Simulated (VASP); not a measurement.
Write the native input for VASP 6.6.1 that does the following.

```
Task                   : single point
Functional             : PBE
Dispersion             : D3(BJ)
Potentials or basis    : VASP PAW PBE potentials, release 64 (Al, As)
Cutoff                 : 400 eV
k mesh                 : 9 × 9 × 1
Occupations            : gaussian, width 0.05 eV
Spin                   : no spin polarisation
Dipole correction      : yes
Further INCAR settings : ALGO = Normal; EDIFF = 1e-06; NBANDS = 16; NELMDL = -8
```

The structure of AlAs lies in POSCAR:

```
AlAs
1.0
    4.0381638309      0.0000000000      0.0000000000
   -2.0190819154      3.4971524622      0.0000000000
    0.0000000000      0.0000000000     18.4172773539
Al As
2 2
Direct
    0.3333333333      0.6666666667      0.2692384212
    0.3333333333      1.6666666667      0.4879807792
    0.6666666667      0.3333333333      0.2443357894
    0.6666666667      1.3333333333      0.4630781474
```

This cell differs from its parent crystal: layers slid over each other.

One way to write it, as run:

INCAR

```
SYSTEM = AlAs
ALGO = Normal ; DIPOL = 0.5 0.5 0.366
EDIFF = 1E-6 ; ENCUT = 400
GGA = PE ; GGA_COMPAT = .False.
IDIPOL = 3 ; ISIF = 2
ISMEAR = 0 ; IVDW = 12
LASPH = .True. ; LCHARG = .False.
LDIPOL = .True. ; LREAL = .False.
LWAVE = .False. ; NBANDS = 16
NELM = 120 ; NELMDL = -8
PREC = Accurate ; SIGMA = 0.05
```

KPOINTS

```
k-points
0
Gamma
  9 9 1
  0 0 0
```

Potentials or basis: VASP PAW PBE potentials, release 64 (Al, As).

Run with:

```console
$ cat potpaw_PBE.64/Al/POTCAR potpaw_PBE.64/As/POTCAR > POTCAR
$ mpirun -np 1 vasp_std > vasp.out
```

Results of the run:

* Largest force: 0.149 eV/Å
* Band gap on the k mesh: 0.67 eV
* Dispersion energy per atom: -0.184 eV

Caveat: the cell differs from its parent crystal (layers slid over each other).

Wall time 29 s on 1 thread of Intel(R) Xeon(R) 6975P-C (Granite Rapids), on a shared host, peak memory 0.29 GiB.
